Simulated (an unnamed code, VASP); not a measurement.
**BaMg3S4 in VASP and in the unnamed code**

The input POSCAR:

```
BaMg3S4
1.0
    5.7257191177      0.0000000000      0.0000000000
    0.0000000000      5.7257191177      0.0000000000
    0.0000000000      0.0000000000      5.7257191177
Mg S Ba
3 4 1
Direct
    0.5000000000      0.0000000000      0.0000000000
    0.0000000000      0.5000000000      0.0000000000
    0.0000000000      0.0000000000      0.5000000000
    0.0000000000      0.5000000000      0.5000000000
    0.5000000000      0.0000000000      0.5000000000
    0.5000000000      0.5000000000      0.0000000000
    0.0000000000      0.0000000000      0.0000000000
    0.5000000000      0.5000000000      0.5000000000
```

Contents of INCAR.step1:

```
SYSTEM = BaMg3S4
ALGO = Normal
EDIFF = 1E-4
ENCUT = 520
GGA = PE
ISMEAR = 0
LASPH = .TRUE.
LCHARG = .FALSE.
LREAL = .FALSE.
LWAVE = .TRUE.
NBANDS = 30
NELM = 100
PREC = Accurate
SIGMA = 0.01
```

Contents of INCAR.step2:

```
SYSTEM = BaMg3S4
ALGO = Normal
EDIFF = 1E-6
ENCUT = 520
ISIF = 2
ISMEAR = 0
ISTART = 1
LASPH = .TRUE.
LCHARG = .FALSE.
LMIXTAU = .TRUE.
LREAL = .FALSE.
LWAVE = .FALSE.
METAGGA = R2SCAN
NBANDS = 30
NELM = 100
PREC = Accurate
SIGMA = 0.01
```

The input KPOINTS:

```
k-points
0
G
  4 4 4
  0 0 0
```

Input for the unnamed code:

```yaml
crystal:
  lattice:
    - [5.7257191177, 0.0, 0.0]
    - [0.0, 5.7257191177, 0.0]
    - [0.0, 0.0, 5.7257191177]
  atoms:
    - { symbol: Mg, position: [0.5, 0.0, 0.0] }
    - { symbol: S, position: [0.0, 0.5, 0.5] }
    - { symbol: Mg, position: [0.0, 0.5, 0.0] }
    - { symbol: S, position: [0.5, 0.0, 0.5] }
    - { symbol: Mg, position: [0.0, 0.0, 0.5] }
    - { symbol: S, position: [0.5, 0.5, 0.0] }
    - { symbol: Ba, position: [0.5, 0.5, 0.5] }
    - { symbol: S, position: [0.0, 0.0, 0.0] }
kpoints:
  mp_grid: { grid: [4, 4, 4] }
hamiltonian:
  xc: r2scan
scf:
  occupations: { method: fixed }
  n_extra_bands: 6
output:
  forces: true
  stress: true
  eigenvalues: true
```

Alike in both runs: task single point; functional r2SCAN; k mesh 4 × 4 × 4; no spin polarisation.

```csv
,VASP,unnamed code
version,VASP 6.6.1,unnamed code
potentials or method,"VASP PAW PBE potentials, release 64 (Mg, S, Ba_sv)","plane waves, PAW"
plane-wave cutoff (eV),520,500
occupations,"gaussian, width 0.01 eV",fixed
valence electrons in the cell,40,64
```

```csv
,VASP,unnamed code,unnamed code less VASP
gap on the k mesh at the Fermi level (eV),1.69,1.77,+0.076
pressure (GPa),-1.3,-1.7,-0.41
```

VASP's potentials were made for PBE, not for r2SCAN. VASP's potentials hold 40 valence electrons a cell and the unnamed code's 64, so a difference there can come from the potentials and not from the codes.

Neither program's run includes spin-orbit coupling.

Cost of the runs:

- unnamed code: 4 s of wall time on 2 threads of an Intel Xeon 6975P-C (Granite Rapids), started by `dft run input.yaml --threads 2 --pin off --max-ram 3686MiB --backend cpu --events-out ev --progress --plain --runs-dir out`.

Each time is that of a single run on a shared host, so it is rough. A run may also have computed things that aren't shown. The unnamed code was a development build. These times show the scale of the cost.
